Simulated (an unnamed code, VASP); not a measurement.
Two plane-wave programs on TaN

```
Ta N
1.0
     0.00000    2.19816    2.19816
     2.19816    0.00000    2.19816
     2.19816    2.19816    0.00000
Ta N
1 1
Direct
  0.50000 0.50000 0.50000
  0.00000 0.00000 0.00000
```

Alike in both runs: functional r2SCAN; k mesh 22 × 22 × 22; occupations gaussian, width 0.1 eV; no spin polarisation.

The unnamed code relaxed the structure, and its values are those at the end. VASP's run is a single point on that final structure, the one shown.

|  | VASP | unnamed code |
| --- | --- | --- |
| version | VASP 6.6.1 | unnamed code |
| potentials or method | VASP PAW PBE potentials, release 64 (Ta_sv_GW, N) | scalar-relativistic, plane waves, PAW |
| plane-wave cutoff (eV) | 770 | 500 |
| valence electrons in the cell | 18 | 18 |

|  | VASP | unnamed code | unnamed code less VASP |
| --- | --- | --- | --- |
| gap on the k mesh at the Fermi level (eV) | none | none | - |
| pressure (GPa) | 0.0 | 0.0 | -0.03 |

VASP's potentials were made for PBE, not for r2SCAN. A gap of «none» marks a metal or a gap that the smearing closes.

Neither program's run includes spin-orbit coupling.

Time and hardware:

- unnamed code: 85 s of wall time on 1 thread of an Arm Neoverse N1, started by `dft run input.yaml --threads 1 --pin off --max-ram 2560MiB --backend cpu --events-out ev --progress --plain --runs-dir out`.

Each run was timed once on a host shared with other jobs, which can slow it. The unnamed code's time covers its whole relaxation, of 4 steps. The unnamed code was a development build. These times show the scale of the cost.
